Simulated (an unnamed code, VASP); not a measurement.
CdF2: VASP beside the unnamed code

```
CELL_PARAMETERS angstrom
-0.02045 2.68720 2.68720
2.68720 -0.02045 2.68720
2.68720 2.68720 -0.02045
ATOMIC_POSITIONS crystal
Cd 0.00000 0.00000 0.00000
F 0.25031 0.25031 0.25031
F 0.74969 0.74969 0.74969
```

Change from the starting cell: epitaxial_111 strain +0.5%.

Alike in both runs: task single point; functional r2SCAN; k mesh 8 × 8 × 8; no spin polarisation.

```csv
,VASP,unnamed code
version,VASP 6.6.1,unnamed code
potentials or method,"VASP PAW PBE potentials, release 64 (Cd, F)","plane waves, PAW"
plane-wave cutoff (eV),520,500
occupations,"gaussian, width 0.01 eV",fixed
valence electrons in the cell,26,34
```

```csv
,VASP,unnamed code,unnamed code less VASP
gap on the k mesh at the Fermi level (eV),3.74,3.78,+0.044
pressure (GPa),0.6,-0.4,-0.96
"traceless stress, the component that is largest in VASP (GPa)",0.22,0.19,-0.029
rms of the force components (eV/Å),0.006,0.004,-0.0026
```

VASP's potentials were made for PBE, not for r2SCAN. Atom by atom the forces differ by 0.003 eV/Å (rms over components). VASP's potentials hold 26 valence electrons a cell and the unnamed code's 34, so a difference there can come from the potentials and not from the codes.

Time and hardware:

- unnamed code: 4.6 s of wall time on 2 threads of an Arm Neoverse V1, started by `dft run input.yaml --threads 2 --pin off --max-ram 2211MiB --backend cpu --events-out ev --progress --plain --runs-dir out`.

Each time is that of a single run on a host shared with other jobs, which can slow it. A time includes anything else that the run computed. The unnamed code was a development build. These times show the scale of the cost.
